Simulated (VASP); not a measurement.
CaZn, 2 atoms in the cell. The typed cell holds 2 atoms: a = 3.770 Å, b = 3.743 Å, c = 3.742 Å, α = 89.68°, β = 90.07°, γ = 89.98°.  This cell differs from its parent crystal: atoms moved at random and the cell strained at random.

- Program: VASP 6.6.1
- Task: single point
- Functional: PBEsol
- Potentials or basis: VASP PAW PBE potentials, release 64 (Ca_sv, Zn)
- Cutoff: 520 eV
- k mesh: 10 × 10 × 10
- Occupations: gaussian, width 0.1 eV
- Spin: no spin polarisation
- Dipole correction: no
- Further INCAR settings: ALGO = Normal; EDIFF = 1e-06; NBANDS = 18

Potentials or basis: VASP PAW PBE potentials, release 64 (Ca_sv, Zn).

Command:

```sh
$ cat potpaw_PBE.64/Ca_sv/POTCAR potpaw_PBE.64/Zn/POTCAR > POTCAR
$ mpirun -np 1 vasp_std > vasp.out
```

Hardware: 1 thread of AMD EPYC 9R45 96-Core Processor (Zen 5), on a shared host.

**Question.** Estimate the wall time of this run.

**Answer.** Wall time 3.1 min on 1 thread of AMD EPYC 9R45 96-Core Processor (Zen 5) (shared host), peak memory 0.53 GiB. Counts: scf iterations 12, k points 504.
